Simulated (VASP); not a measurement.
# MoSeS in VASP: single point with PBEsol+D4

Aim: the single point of MoSeS with PBEsol+D4.

Program: VASP 6.6.1. These are calculated values, not measurements. Logs are shortened: lines on timing, memory, paths and dates and some standing lists are left out, and cuts for length are marked.

### 1 The cell of the first run

The cell holds a slab with vacuum, 9 atoms: a = 5.517 Å, b = 5.517 Å, c = 32.337 Å, α = 90.00°, β = 90.00°, γ = 120.00°.

### 2 Single point, PBEsol+D4

File INCAR:

```
  ALGO = Normal
  DIPOL = 0.5 0.5 0.580
  EDIFF = 1E-6
  ENCUT = 400
  GGA = PS
  GGA_COMPAT = F
  IDIPOL = 3
  ISIF = 2
  ISMEAR = 0
  IVDW = 13
  LASPH = T
  LCHARG = F
  LDIPOL = T
  LREAL = F
  LWAVE = F
  NBANDS = 49
  NELM = 120
  NELMDL = -8
  PREC = Accurate
  SIGMA = 0.04
```

File KPOINTS:

```
k-points
0
Gamma
  9 9 1
```

File POSCAR:

```
MoSeS
1.0
    0.0000000000      5.5173199392      0.0000000000
   -4.7781392282     -2.7586599696      0.0000000000
    0.0000000000      0.0000000000     32.3366439943
S Mo Se
3 3 3
Direct
    0.5000000000      0.0000000000      0.5289741904
    0.1666666667      0.3333333333      0.5273234094
    0.8333333333      0.6666666667      0.5336785931
    0.8325118994      0.3305692881      0.5788489972
    0.4980573887      0.6674881006      0.5788489972
    0.1694307119      0.0019426113      0.5788489972
    0.5000000000      0.0000000000      0.6316850755
    0.1666666667      0.3333333333      0.6314659518
    0.8333333333      0.6666666667      0.6311744726
```

Potentials or basis: VASP PAW PBE potentials, release 64 (S, Mo_sv, Se).

Launch:

```bash
> cat potpaw_PBE.64/S/POTCAR potpaw_PBE.64/Mo_sv/POTCAR potpaw_PBE.64/Se/POTCAR > POTCAR
> mpirun -np 1 vasp_std > vasp.out
```

OUTCAR:

```text
EDIFF = 1E-6
   ENCUT = 400
   GGA = PS
   ISIF = 2
   ISMEAR = 0
   IVDW = 13
   LASPH = T
   LREAL = F
   NELM = 120
   NELMDL = -8
   PREC = Accurate

 ion  position               nearest neighbor table
   1  0.500  0.000  0.529-   6 2.44   4 2.44   5 2.44
   2  0.167  0.333  0.527-   6 2.48   5 2.48   4 2.48
   3  0.833  0.667  0.534-   5 2.36   6 2.36   4 2.36
   4  0.833  0.331  0.579-   3 2.36   1 2.44   2 2.48   7 2.50   8 2.50   9 2.51   6 3.17   5 3.17
                             6 3.18   5 3.18   5 3.21   6 3.21
   5  0.498  0.667  0.579-   3 2.36   1 2.44   2 2.48   7 2.50   8 2.50   9 2.51   6 3.17   4 3.17
                             4 3.18   6 3.18   6 3.21   4 3.21
   6  0.169  0.002  0.579-   3 2.36   1 2.44   2 2.48   7 2.50   8 2.50   9 2.51   4 3.17   5 3.17
                             4 3.18   5 3.18   5 3.21   4 3.21
   7  0.500  0.000  0.632-   6 2.50   4 2.50   5 2.50
   8  0.167  0.333  0.631-   6 2.50   5 2.50   4 2.50
   9  0.833  0.667  0.631-   5 2.51   6 2.51   4 2.51

  LATTYP: Found a hexagonal cell.
 ALAT       =     5.5173199392
 C/A-ratio  =     5.8609332703

  Lattice vectors:

 A1 = (   0.0000000000,   5.5173199392,   0.0000000000)
 A2 = (  -4.7781392282,  -2.7586599696,   0.0000000000)
 A3 = (   0.0000000000,   0.0000000000,  32.3366439943)

Analysis of symmetry for initial positions (statically):
=====================================================================
 Subroutine PRICEL returns:
 Original cell was already a primitive cell.

 Routine SETGRP: Setting up the symmetry group for a
 hexagonal supercell.

 Subroutine GETGRP returns: Found  3 space group operations
 (whereof  1 operations were pure point group operations)
 out of a pool of 24 trial point group operations.

The static configuration has the point symmetry C_1 .
 The point group associated with its full space group is C_3 .

Analysis of symmetry for dynamics (positions and initial velocities):
=====================================================================
 Subroutine PRICEL returns:
 Original cell was already a primitive cell.

 Routine SETGRP: Setting up the symmetry group for a
 hexagonal supercell.

 Subroutine GETGRP returns: Found  3 space group operations
 (whereof  1 operations were pure point group operations)
 out of a pool of 24 trial point group operations.

[... 115 lines left out ...]
   PSTRESS=    0.0 pullay stress
   NELECT =      78.0000    total number of electrons
   NUPDOWN=      -1.0000    fix difference up-down
   EMIN   =  10.00;   EMAX   =-10.00  energy-range for DOS
   EFERMI =   0.00;   METHOD = LEGACY
   ISMEAR =     0;   SIGMA  =   0.04  broadening in eV -4-tet -1-fermi 0-gaus
   EFERMI_NEDOS =   21; number of points for ismear=-14 and -15
   IALGO  =     38    algorithm
   IMIX   =      4    mixing-type and parameters
     AMIX     =   0.40;   BMIX     =  1.00
     AMIX_MAG =   1.60;   BMIX_MAG =  1.00
  volume/ion in A,a.u.               =      94.72       639.20
  Fermi-wavevector in a.u.,A,eV,Ry     =   0.737699  1.394049  7.404283  0.544199
  Thomas-Fermi vector in A             =   1.831443
   LORBIT       =      0    0 simple, 1 ext, 2 COOP (PROOUT), +10 PAW based schemes
   GGA     = PS    functional components
   LHFCALC =     F    Hartree Fock is set to
   AEXX    =    0.0000 exact exchange contribution
   IVDW    =    13    specifies the selected vdW correction
   LEPSILON=     F    determine dielectric tensor
   LRPA    =     F    only Hartree local field effects (RPA)
 non-spin polarized calculation
 Gauss-broadening in eV      SIGMA  =   0.04
  energy-cutoff  :      400.00
  volume of cell :      852.48
 maximum number of plane-waves:     15585
   NGX = 17   NGY = 17   NGZ =105

 number of electron      78.0000006 magnetization

 dipolmoment           0.000000      0.000000     -0.099439 electrons x Angstroem

 Free energy of the ion-electron system (eV)
  ---------------------------------------------------
  ext. energy  EPLUGINS =         0.00000000
  ---------------------------------------------------
  free energy    TOTEN  =       -67.25143459 eV

  energy without entropy =      -67.25143459  energy(sigma->0) =      -67.25143459

 E-fermi :  -3.0142     XC(G=0):  -2.4879

 val. band max:       -3.2159383417   @ k =   0.0000   0.0000   0.0000
 cond. band min:      -1.5505683976   @ k =   0.4444  -0.0000   0.0000
 fundamental gap:      1.6653699441
 Fermi energy:        -3.0141971758

 k-point     1 :       0.0000    0.0000    0.0000
  band No.  band energies     occupation
      1     -63.8993      2.00000
      2     -63.8570      2.00000
      3     -63.8570      2.00000
      4     -38.1574      2.00000
      5     -38.1233      2.00000
      6     -38.1088      2.00000
[... 769 lines left out ...]
     48       0.1233      0.00000
     49       0.8090      0.00000

------------------------ aborting loop because EDIFF is reached ----------------------------------------

 vacuum level on the upper side and lower side of the slab       (xc-potential included)        -0.341         0.329

  DFT-D4 for vdW energy calculation

  Edisp (eV):   -1.61498

  FORCE on cell =-STRESS in cart. coord.  units (eV):
  Direction    XX          YY          ZZ          XY          YZ          ZX
  --------------------------------------------------------------------------------------
  -------------------------------------------------------------------------------------
  Total      -1.34739    -1.34739    -4.23672    -0.00000     0.00000     0.00000
  in kB      -2.53235    -2.53235    -7.96266    -0.00000     0.00000     0.00000
  external pressure =       -4.34 kB  Pullay stress =        0.00 kB

 VOLUME and BASIS-vectors are now :
 -----------------------------------------------------------------------------
  energy-cutoff  :      400.00
  volume of cell :      852.48
      direct lattice vectors                 reciprocal lattice vectors
     0.000000000  5.517319939  0.000000000    -0.104643246  0.181247419  0.000000000
    -4.778139228 -2.758659970  0.000000000    -0.209286493  0.000000000  0.000000000
     0.000000000  0.000000000 32.336643994     0.000000000  0.000000000  0.030924669

 POSITION                                       TOTAL-FORCE (eV/Angst)
 -----------------------------------------------------------------------------------
      0.00000      2.75866     17.10525         0.000000     -0.000000      1.127367
     -1.59271      0.00000     17.05187         0.000000     -0.000000      1.726217
     -3.18543      2.75866     17.25737        -0.000000     -0.000000     -0.577710
     -1.57951      3.68131     18.71803         0.229115      0.313212     -0.748421
     -3.18935      0.90657     18.71803         0.156692     -0.355025     -0.748421
     -0.00928      0.92944     18.71803        -0.385807      0.041814     -0.748421
      0.00000      2.75866     20.42658         0.000000     -0.000000     -0.047444
     -1.59271      0.00000     20.41949         0.000000     -0.000000     -0.073301
     -3.18543      2.75866     20.41006         0.000000     -0.000000      0.090135
 -----------------------------------------------------------------------------------
    total drift:                               -0.000006      0.000002      0.000486

  FREE ENERGIE OF THE ION-ELECTRON SYSTEM (eV)
  ---------------------------------------------------
  free  energy   TOTEN  =       -68.8664103975 eV

  energy  without entropy=      -68.8664103975  energy(sigma->0) =      -68.86641040

 vacuum level on the upper side and lower side of the slab         2.045         2.728
```

stdout:

```text
POSCAR found type information on POSCAR S MoSe
 POSCAR found :  3 types and       9 ions
 scaLAPACK will be used
 -----------------------------------------------------------------------------
|                                                                             |
|                                                                             |
|     You enforced a specific xc type in the INCAR file but a different       |
|     I HOPE YOU KNOW WHAT YOU ARE DOING!                                     |
|                                                                             |
 -----------------------------------------------------------------------------

 LDA part: xc-table for (Slater+PW92), standard interpolation
 POSCAR, INCAR and KPOINTS ok, starting setup
 FFT: planning ... GRIDC
 FFT: planning ... GRID_SOFT
 FFT: planning ... GRID
 WAVECAR not read
 entering main loop
```

It took 24 min on 1 thread of Intel Xeon Platinum 8259CL at 2.50GHz (Skylake/Cascade Lake), shared host; peak memory 0.82 GiB.

Results:

```
Free energy                : -68.8664 eV
Largest force              : 1.726 eV/Å
Band gap on the k mesh     : 1.67 eV
Dispersion energy per atom : -0.179 eV
```

Forces in eV/Å, atoms in the order of the input:
```
S    0.000  0.000  1.127
S    0.000  0.000  1.726
S    0.000  0.000 -0.578
Mo   0.229  0.313 -0.748
Mo   0.157 -0.355 -0.748
Mo  -0.386  0.042 -0.748
Se   0.000  0.000 -0.047
Se   0.000  0.000 -0.073
Se   0.000  0.000  0.090
```

Caveat: the PAW data sets were made with another functional, which shifts forces and pressure a little.
